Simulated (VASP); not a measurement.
# As2Pt (Pa-3) in VASP: a series of runs

The runs below take As2Pt through single point, relaxation of cell and atoms, with LDA.

All numbers are computed with VASP 6.6.1; they aren't measurements. Logs are shortened: lines on timing, memory, paths and dates and some standing lists are left out, and cuts for length are marked.

## Step 1: The cell of the first run

Symmetry: Pa-3, No. 205, cubic system. The conventional cell has a = 5.944 Å, b = 5.944 Å, c = 5.944 Å, α = 90.00°, β = 90.00°, γ = 90.00°. As (site symmetry 3) has 1 As at 2.41 Å and 3 Pt at 2.48 Å within 3.2 Å. Pt (site symmetry -3) has 6 As at 2.48 Å within 3.3 Å.

## Step 2: Single point, LDA

INCAR reads:

```
  PREC = Accurate
  ENCUT = 500
  EDIFF = 1E-6
  ISMEAR = 0
  SIGMA = 0.02
  LREAL = False
  LASPH = True
  NELM = 120
  ALGO = Normal
  ISIF = 2
  LWAVE = False
  LCHARG = False
  NBANDS = 52
  GGA_COMPAT = False
```

KPOINTS reads:

```
regular mesh
0
Gamma
  6 6 6
```

POSCAR reads:

```
As2Pt
1.0
    5.9435651354      0.0000000000      0.0000000000
    0.0000000000      5.9435651354      0.0000000000
    0.0000000000      0.0000000000      5.9435651354
As Pt
8 4
Direct
    0.3831290744      0.3831290744      0.3831290744
    0.1168709256      0.6168709256      0.8831290744
    0.8831290744      0.1168709256      0.6168709256
    0.6168709256      0.8831290744      0.1168709256
    0.6168709256      0.6168709256      0.6168709256
    0.8831290744      0.3831290744      0.1168709256
    0.1168709256      0.8831290744      0.3831290744
    0.3831290744      0.1168709256      0.8831290744
    0.0000000000      0.0000000000      0.0000000000
    0.5000000000      0.0000000000      0.5000000000
    0.5000000000      0.5000000000      0.0000000000
    0.0000000000      0.5000000000      0.5000000000
```

Potentials or basis: VASP PAW LDA potentials, release 64 (As, Pt).

Launch:

```bash
> cat potpaw_LDA.64/As/POTCAR potpaw_LDA.64/Pt/POTCAR > POTCAR
> mpirun -np 1 vasp_std > vasp.out
```

OUTCAR:

```text
PREC = Accurate
   ENCUT = 500
   EDIFF = 1E-6
   ISMEAR = 0
   LREAL = False
   LASPH = True
   NELM = 120
   ISIF = 2

 ion  position               nearest neighbor table
   1  0.383  0.383  0.383-   5 2.41  10 2.48  11 2.48  12 2.48
   2  0.117  0.617  0.883-   6 2.41   9 2.48  11 2.48  12 2.48
   3  0.883  0.117  0.617-   7 2.41   9 2.48  10 2.48  12 2.48
   4  0.617  0.883  0.117-   8 2.41   9 2.48  10 2.48  11 2.48
   5  0.617  0.617  0.617-   1 2.41  10 2.48  11 2.48  12 2.48
   6  0.883  0.383  0.117-   2 2.41   9 2.48  11 2.48  12 2.48
   7  0.117  0.883  0.383-   3 2.41   9 2.48  10 2.48  12 2.48
   8  0.383  0.117  0.883-   4 2.41   9 2.48  10 2.48  11 2.48
   9  0.000  0.000  0.000-   2 2.48   3 2.48   4 2.48   6 2.48   7 2.48   8 2.48
  10  0.500  0.000  0.500-   1 2.48   3 2.48   4 2.48   5 2.48   7 2.48   8 2.48
  11  0.500  0.500  0.000-   1 2.48   2 2.48   4 2.48   5 2.48   6 2.48   8 2.48
  12  0.000  0.500  0.500-   1 2.48   2 2.48   3 2.48   5 2.48   6 2.48   7 2.48

  LATTYP: Found a simple cubic cell.
 ALAT       =     5.9435651354

  Lattice vectors:

 A1 = (   5.9435651354,   0.0000000000,   0.0000000000)
 A2 = (   0.0000000000,   5.9435651354,   0.0000000000)
 A3 = (   0.0000000000,   0.0000000000,   5.9435651354)

Analysis of symmetry for initial positions (statically):
=====================================================================
 Subroutine PRICEL returns:
 Original cell was already a primitive cell.

 Routine SETGRP: Setting up the symmetry group for a
 simple cubic supercell.

 Subroutine GETGRP returns: Found 24 space group operations
 (whereof  6 operations were pure point group operations)
 out of a pool of 48 trial point group operations.

The static configuration has the point symmetry S_6 .
 The point group associated with its full space group is T_h .

Analysis of symmetry for dynamics (positions and initial velocities):
=====================================================================
 Subroutine PRICEL returns:
 Original cell was already a primitive cell.

 Routine SETGRP: Setting up the symmetry group for a
 simple cubic supercell.

 Subroutine GETGRP returns: Found 24 space group operations
 (whereof  6 operations were pure point group operations)
 out of a pool of 48 trial point group operations.

The dynamic configuration has the point symmetry S_6 .
 The point group associated with its full space group is T_h .

 Subroutine INISYM returns: Found 24 space group operations
 (whereof  6 operations are pure point group operations),
 and found     1 'primitive' translations

----------------------------------------------------------------------------------------

                                     Primitive cell

  volume of cell :     209.9622

  direct lattice vectors                    reciprocal lattice vectors
     5.943565135  0.000000000  0.000000000     0.168249187  0.000000000  0.000000000
     0.000000000  5.943565135  0.000000000     0.000000000  0.168249187  0.000000000
     0.000000000  0.000000000  5.943565135     0.000000000  0.000000000  0.168249187

  length of vectors
     5.943565135  5.943565135  5.943565135     0.168249187  0.168249187  0.168249187

  position of ions in fractional coordinates (direct lattice)
     0.383129074  0.383129074  0.383129074
     0.116870926  0.616870926  0.883129074
     0.883129074  0.116870926  0.616870926
     0.616870926  0.883129074  0.116870926
     0.616870926  0.616870926  0.616870926
     0.883129074  0.383129074  0.116870926
     0.116870926  0.883129074  0.383129074
     0.383129074  0.116870926  0.883129074
     0.000000000  0.000000000  0.000000000
     0.500000000  0.000000000  0.500000000
     0.500000000  0.500000000  0.000000000
     0.000000000  0.500000000  0.500000000

  ion indices of the primitive-cell ions
   primitive index   ion index
                 1           1
                 2           2
                 3           3
                 4           4
                 5           5
                 6           6
                 7           7
                 8           8
                 9           9
                10          10
                11          11
                12          12

----------------------------------------------------------------------------------------

 KPOINTS: regular mesh

Automatic generation of k-mesh.
 Grid dimensions read from file:
 generate k-points for:    6    6    6

 Generating k-lattice:

  Cartesian coordinates                     Fractional coordinates (reciprocal lattice)
     0.028041531  0.000000000  0.000000000     0.166666667  0.000000000  0.000000000
     0.000000000  0.028041531  0.000000000     0.000000000  0.166666667  0.000000000
     0.000000000  0.000000000  0.028041531     0.000000000  0.000000000  0.166666667

  Length of vectors
     0.028041531  0.028041531  0.028041531

  Shift w.r.t. Gamma in fractional coordinates (k-lattice)
     0.000000000  0.000000000  0.000000000

 Subroutine IBZKPT returns following result:
 ===========================================

 Found     24 irreducible k-points:

 Following reciprocal coordinates:
            Coordinates               Weight
  0.000000  0.000000  0.000000      1.000000
  0.166667  0.000000  0.000000      6.000000
  0.333333  0.000000  0.000000      6.000000
  0.500000  0.000000  0.000000      3.000000
  0.166667  0.166667  0.000000     12.000000
  0.333333  0.166667  0.000000     12.000000
[... 16 lines left out ...]
  0.500000  0.500000  0.333333      6.000000
  0.500000  0.500000  0.500000      1.000000
   k-points           NKPTS =     24   k-points in BZ     NKDIM =     24   number of bands    NBANDS=     52
   number of dos      NEDOS =    301   number of ions     NIONS =     12
   total plane-waves  NPLWV = 110592
   dimension x,y,z NGX =    48 NGY =   48 NGZ =   48
   dimension x,y,z NGXF=    96 NGYF=   96 NGZF=   96
   ions per type =               8   4
   NGX,Y,Z   is equivalent  to a cutoff of  13.43, 13.43, 13.43 a.u.
   NGXF,Y,Z  is equivalent  to a cutoff of  26.85, 26.85, 26.85 a.u.
 SYSTEM =  unknown system
   PREC   = accura    normal or accurate (medium, high low for compatibility)
   ISTART =      0    job   : 0-new  1-cont  2-samecut
   ICHARG =      2    charge: 1-file 2-atom 10-const
   ISPIN  =      1    spin polarized calculation?
   LNONCOLLINEAR =      F non collinear calculations
   LSORBIT =      F    spin-orbit coupling
   LASPH  =      T    aspherical Exc in radial PAW
   ENCUT  =  500.0 eV  36.75 Ry    6.06 a.u.  10.84 10.84 10.84*2*pi/ulx,y,z
   NELM   =    120;   NELMIN=  2; NELMDL= -5     # of ELM steps
   EDIFF  = 0.1E-05   stopping-criterion for ELM
   LREAL  =      F    real-space projection
   EDIFFG = 0.1E-04   stopping-criterion for IOM
   NSW    =      0    number of steps for IOM
   IBRION =     -1    ionic relax: 0-MD 1-quasi-New 2-CG
   NFREE  =      0    steps in history (QN), initial steepest desc. (CG)
   ISIF   =      2    stress and relaxation
   ISYM   =      2    0-nonsym 1-usesym 2-fastsym
   POTIM  = 0.5000    time-step for ionic-motion
   TEBEG  =    0.0;   TEEND  =   0.0 temperature during run
   PSTRESS=    0.0 pullay stress
   NELECT =      80.0000    total number of electrons
   NUPDOWN=      -1.0000    fix difference up-down
   EMIN   =  10.00;   EMAX   =-10.00  energy-range for DOS
   EFERMI =   0.00;   METHOD = LEGACY
   ISMEAR =     0;   SIGMA  =   0.02  broadening in eV -4-tet -1-fermi 0-gaus
   EFERMI_NEDOS =   21; number of points for ismear=-14 and -15
   IALGO  =     38    algorithm
   IMIX   =      4    mixing-type and parameters
     AMIX     =   0.40;   BMIX     =  1.00
     AMIX_MAG =   1.60;   BMIX_MAG =  1.00
  volume/ion in A,a.u.               =      17.50       118.07
  Fermi-wavevector in a.u.,A,eV,Ry     =   1.186837  2.242797 19.164927  1.408582
  Thomas-Fermi vector in A             =   2.323001
   LORBIT       =      0    0 simple, 1 ext, 2 COOP (PROOUT), +10 PAW based schemes
   GGA     = CA    functional components
   LHFCALC =     F    Hartree Fock is set to
   AEXX    =    0.0000 exact exchange contribution
   IVDW    =     0    specifies the selected vdW correction
   LEPSILON=     F    determine dielectric tensor
   LRPA    =     F    only Hartree local field effects (RPA)
 non-spin polarized calculation
 Gauss-broadening in eV      SIGMA  =   0.02
  energy-cutoff  :      500.00
  volume of cell :      209.96
 maximum number of plane-waves:      5400
 NGX is ok and might be reduce to    48

 number of electron      79.9999997 magnetization

 Free energy of the ion-electron system (eV)
  ---------------------------------------------------
  ext. energy  EPLUGINS =         0.00000000
  ---------------------------------------------------
  free energy    TOTEN  =       -79.92508008 eV

  energy without entropy =      -79.92508008  energy(sigma->0) =      -79.92508008

 E-fermi :   7.8662     XC(G=0): -11.5896

 val. band max:        7.7339170356   @ k =   0.3333   0.3333   0.0000
 cond. band min:       8.0417927647   @ k =   0.5000   0.5000   0.5000
 fundamental gap:      0.3078757290
 Fermi energy:         7.8661650438

 k-point     1 :       0.0000    0.0000    0.0000
  band No.  band energies     occupation
      1      -6.7171      2.00000
      2      -4.6498      2.00000
      3      -4.6498      2.00000
      4      -4.6498      2.00000
      5      -2.3979      2.00000
      6      -2.3979      2.00000
[... 44 lines left out ...]
     51      13.1207      0.00000
     52      13.1207      0.00000
[... 1263 lines left out ...]
     51      11.7454      0.00000
     52      11.7454      0.00000

------------------------ aborting loop because EDIFF is reached ----------------------------------------

  FORCE on cell =-STRESS in cart. coord.  units (eV):
  Direction    XX          YY          ZZ          XY          YZ          ZX
  --------------------------------------------------------------------------------------
  -------------------------------------------------------------------------------------
  Total        0.8133167      0.8133167      0.8133167     -0.0000000      0.0000000     -0.0000000
  in kB        6.2062491      6.2062491      6.2062491     -0.0000000      0.0000000     -0.0000000
  external PRESSURE =       6.2062491 kB  Pullay stress =       0.0000000 kB

 VOLUME and BASIS-vectors are now :
 -----------------------------------------------------------------------------
  energy-cutoff  :      500.00
  volume of cell :      209.96
      direct lattice vectors                 reciprocal lattice vectors
     5.943565135  0.000000000  0.000000000     0.168249187  0.000000000  0.000000000
     0.000000000  5.943565135  0.000000000     0.000000000  0.168249187  0.000000000
     0.000000000  0.000000000  5.943565135     0.000000000  0.000000000  0.168249187

 POSITION                                       TOTAL-FORCE (eV/Angst)
 -----------------------------------------------------------------------------------
      2.27715      2.27715      2.27715        -0.019243     -0.019243     -0.019243
      0.69463      3.66641      5.24894         0.019243      0.019243     -0.019243
      5.24894      0.69463      3.66641        -0.019243      0.019243      0.019243
      3.66641      5.24894      0.69463         0.019243     -0.019243      0.019243
      3.66641      3.66641      3.66641         0.019243      0.019243      0.019243
      5.24894      2.27715      0.69463        -0.019243     -0.019243      0.019243
      0.69463      5.24894      2.27715         0.019243     -0.019243     -0.019243
      2.27715      0.69463      5.24894        -0.019243      0.019243     -0.019243
      0.00000      0.00000      0.00000        -0.000000      0.000000      0.000000
      2.97178      0.00000      2.97178        -0.000000      0.000000      0.000000
      2.97178      2.97178      0.00000        -0.000000      0.000000      0.000000
      0.00000      2.97178      2.97178        -0.000000      0.000000      0.000000
 -----------------------------------------------------------------------------------
    total drift:                                0.000000      0.000000     -0.000000

  FREE ENERGIE OF THE ION-ELECTRON SYSTEM (eV)
  ---------------------------------------------------
  free  energy   TOTEN  =       -79.9250800826 eV

  energy  without entropy=      -79.9250800826  energy(sigma->0) =      -79.92508008
```

Run time: 3.5 min. Hardware: 1 thread of Oxide Virtual Turin-like, shared host; peak memory 0.34 GiB.

Results:

```
Free energy            : -79.9251 eV
Pressure               : 0.6 GPa
Largest force          : 0.033 eV/Å
Band gap on the k mesh : 0.31 eV (least direct gap 1.06 eV)
```

Forces in eV/Å, atoms in the order of the input:
```
As  -0.019 -0.019 -0.019
As   0.019  0.019 -0.019
As  -0.019  0.019  0.019
As   0.019 -0.019  0.019
As   0.019  0.019  0.019
As  -0.019 -0.019  0.019
As   0.019 -0.019 -0.019
As  -0.019  0.019 -0.019
Pt   0.000  0.000  0.000
Pt   0.000  0.000  0.000
Pt   0.000  0.000  0.000
Pt   0.000  0.000  0.000
```

Caveat: spin-orbit coupling is left out, which moves the levels of the heavy elements. A k mesh can miss the band edges.

## Step 3: Relaxation of cell and atoms, LDA

This run uses another cell than the first one, of 18.53 Å³/atom.

INCAR reads:

```
PREC = Accurate ; ENCUT = 500
EDIFF = 1E-7 ; ISMEAR = 0
SIGMA = 0.02 ; LREAL = F
LASPH = T ; NELM = 120
ALGO = Normal ; ISIF = 3
LWAVE = F ; LCHARG = F
IBRION = 2 ; NSW = 70
EDIFFG = -0.005 ; GGA_COMPAT = F
NELMIN = 4
```

KPOINTS is that of step 2.

POSCAR reads:

```
As2Pt
1.0
    6.0579236455      0.0000000000      0.0000000000
    0.0000000000      6.0579236455      0.0000000000
    0.0000000000      0.0000000000      6.0579236455
As Pt
8 4
Direct
    0.3834645236      0.3834645236      0.3834645236
    0.1165354764      0.6165354764      0.8834645236
    0.8834645236      0.1165354764      0.6165354764
    0.6165354764      0.8834645236      0.1165354764
    0.6165354764      0.6165354764      0.6165354764
    0.8834645236      0.3834645236      0.1165354764
    0.1165354764      0.8834645236      0.3834645236
    0.3834645236      0.1165354764      0.8834645236
    0.0000000000      0.0000000000      0.0000000000
    0.5000000000      0.0000000000      0.5000000000
    0.5000000000      0.5000000000      0.0000000000
    0.0000000000      0.5000000000      0.5000000000
```

Potentials or basis: VASP PAW LDA potentials, release 64 (As, Pt).

Launch:

```bash
> cat potpaw_LDA.64/As/POTCAR potpaw_LDA.64/Pt/POTCAR > POTCAR
> mpirun -np 1 vasp_std > vasp.out
```

Wall time 18 min (1 thread of Oxide Virtual Turin-like, shared host); peak memory 0.35 GiB.

Results (log left out):

```yaml
Free_energy: -79.9301 eV
Relaxed_volume: 17.56 Å³/atom
Relaxed_cell: a = 5.951 Å, b = 5.951 Å, c = 5.951 Å, α = 90.00°, β = 90.00°, γ = 90.00°
Space_group_after_relaxing_to_0.1_Å: Pa-3 (No. 205)
Energy_gained_by_relaxing: 24.4 meV/atom
Ionic_steps: 9
Pressure_after_relaxing: 0.0 GPa
Band_gap_on_the_k_mesh: 0.29 eV (least direct gap 1.04 eV)
```

The path:
```
step  energy change (eV)  largest force (eV/Å)  pressure (GPa)  volume (Å³)
   1              0.0000                0.0224           -7.66       222.32
   2              0.4155                0.1958           15.54       195.02
   3             -0.2913                0.0892           -0.18       211.01
   4             -0.2914                0.0906            0.00       210.78
   5             -0.2913                0.0920            0.18       210.56
   6             -0.2929                0.0115            0.18       210.50
   7             -0.2929                0.0022            0.19       210.50
   8             -0.2928                0.0023           -0.26       211.06
   9             -0.2930                0.0003            0.00       210.74
```

Final structure:
```
As Pt
1.0
     5.95088    0.00000    0.00000
     0.00000    5.95088    0.00000
     0.00000    0.00000    5.95088
As Pt
8 4
Direct
  0.38299 0.38299 0.38299
  0.11701 0.61701 0.88299
  0.88299 0.11701 0.61701
  0.61701 0.88299 0.11701
  0.61701 0.61701 0.61701
  0.88299 0.38299 0.11701
  0.11701 0.88299 0.38299
  0.38299 0.11701 0.88299
  0.00000 0.00000 0.00000
  0.50000 0.00000 0.50000
  0.50000 0.50000 0.00000
  0.00000 0.50000 0.50000
```

Levels at points of the mesh, in eV from the valence-band top:
| k point | band 37 | band 38 | band 39 | band 40 | band 41 | band 42 | band 43 | band 44 |
| --- | --- | --- | --- | --- | --- | --- | --- | --- |
| (0.00, 0.00, 0.00) | -2.50 | -0.99 | -0.99 | -0.99 | 0.68 | 0.68 | 0.68 | 1.54 |
| (0.50, 0.00, 0.00) | -1.25 | -1.25 | -0.85 | -0.85 | 1.49 | 1.49 | 1.67 | 1.67 |
| (0.50, 0.50, 0.00) | -0.59 | -0.59 | -0.59 | -0.59 | 1.99 | 1.99 | 1.99 | 1.99 |
| (0.50, 0.50, 0.50) | -0.75 | -0.75 | -0.75 | -0.75 | 0.29 | 0.29 | 0.29 | 0.29 |

Caveat: spin-orbit coupling is left out, which moves the levels of the heavy elements. LDA usually gives volumes a few per cent too small.
